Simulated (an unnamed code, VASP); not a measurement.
# MgSiN in VASP and in the unnamed code

```
Mg Si N
1.0
     3.48608    0.00000    0.00000
     0.00000    3.48608    0.00000
     0.00000    0.00000    5.84664
Mg Si N
2 2 2
Direct
  0.50000 0.00000 0.17482
  0.00000 0.50000 0.82518
  0.50000 0.00000 0.62990
  0.00000 0.50000 0.37010
  0.50000 0.50000 0.00000
  0.00000 0.00000 0.00000
```

Change from the starting cell: species swapped into the CeClO type (P4/nmm, No. 129).

Alike in both runs: task relaxation of cell and atoms; functional PBE; k mesh 6 × 6 × 4; occupations gaussian, width 0.1 eV; no spin polarisation.

|  | VASP | unnamed code |
| --- | --- | --- |
| version | VASP 6.6.1 | unnamed code |
| potentials or method | VASP PAW PBE potentials, release 64 (Mg_sv, Si, N), cutoff 750 eV | scalar-relativistic, plane waves, PAW |
| valence electrons in the cell | 38 | 38 |

The unnamed code gave:

- gap on the k mesh at the Fermi level, each at its own relaxed structure (eV): none
- relaxed volume (Å³/atom): 15.06
- relaxed length of the cell vector where the two differ most in proportion (Å): 7.657

Q: Estimate VASP's values.

A: gap on the k mesh at the Fermi level, each at its own relaxed structure (eV): none; relaxed volume (Å³/atom): 14.75; relaxed length of the cell vector where the two differ most in proportion (Å): 7.525.

A gap of «none» marks a metal or a gap that the smearing closes.

Noted on VASP's run: the volume moved by over 15 %.

Run times:

- unnamed code: 59 s of wall time on 1 thread of an Intel Xeon Platinum 8259CL (Skylake/Cascade Lake), started by `dft run input.yaml --threads 1 --pin off --max-ram 2560MiB --backend cpu --events-out ev --progress --plain --runs-dir out`.

Each time is that of a single run on a host shared with other jobs, which can slow it. The unnamed code's time covers its whole relaxation, of 14 steps. The unnamed code was a development build. These times show the scale of the cost.
